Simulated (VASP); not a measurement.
Wanted: the native input for a VASP 6.6.1 run.

```yaml
Task: single point
Functional: PBE
Potentials_or_basis: VASP PAW PBE potentials, release 64 (Ga_d, B, As)
Cutoff: 520 eV
k_mesh: 6 × 6 × 4
Occupations: gaussian, width 0.1 eV
Spin: no spin polarisation
Dipole_correction: no
Further_INCAR_settings: ALGO = Normal; EDIFF = 1e-06; NBANDS = 34
```

The structure of Ga3B2As lies in POSCAR:

```
Ga3B2As
1.0
    5.3268653600      0.0000000000      0.0000000000
   -2.6634326800      4.6132007300      0.0000000000
    0.0000000000      0.0000000000      4.0463546500
Ga B As
3 2 1
Direct
    0.5000000000      0.5000000000      0.5000000000
    0.5000000000      0.0000000000      0.5000000000
    0.0000000000      0.5000000000      0.5000000000
    0.6666666700      0.3333333300      0.0000000000
    0.3333333300      0.6666666700      0.0000000000
    0.0000000000      0.0000000000      0.0000000000
```

The cell was generated, and may not be a known phase.

The input as run:

INCAR

```
SYSTEM = Ga3B2As
PREC = Accurate
ENCUT = 520
EDIFF = 1E-6
ISMEAR = 0
SIGMA = 0.1
LREAL = .False.
LASPH = .True.
NELM = 80
ALGO = Normal
ISIF = 2
LWAVE = .False.
LCHARG = .False.
GGA = PE
NBANDS = 34
```

KPOINTS

```
regular mesh
0
Gamma
  6 6 4
  0 0 0
```

Potentials or basis: VASP PAW PBE potentials, release 64 (Ga_d, B, As).

Launch:

```bash
$ cat potpaw_PBE.64/Ga_d/POTCAR potpaw_PBE.64/B/POTCAR potpaw_PBE.64/As/POTCAR > POTCAR
$ mpirun -np 1 vasp_std > vasp.out
```

It gave:

* Pressure: -4.9 GPa
* Band gap on the k mesh: zero (bands 25 and 26 overlap by 3.54 eV)

Caveat: the k points lie up to 0.39 Å⁻¹ apart, too coarse for converged energies and pressures of a metal.

Run time: 57 s on 1 thread of Intel(R) Xeon(R) Platinum 8488C (Sapphire Rapids) (shared host), peak memory 0.24 GiB.
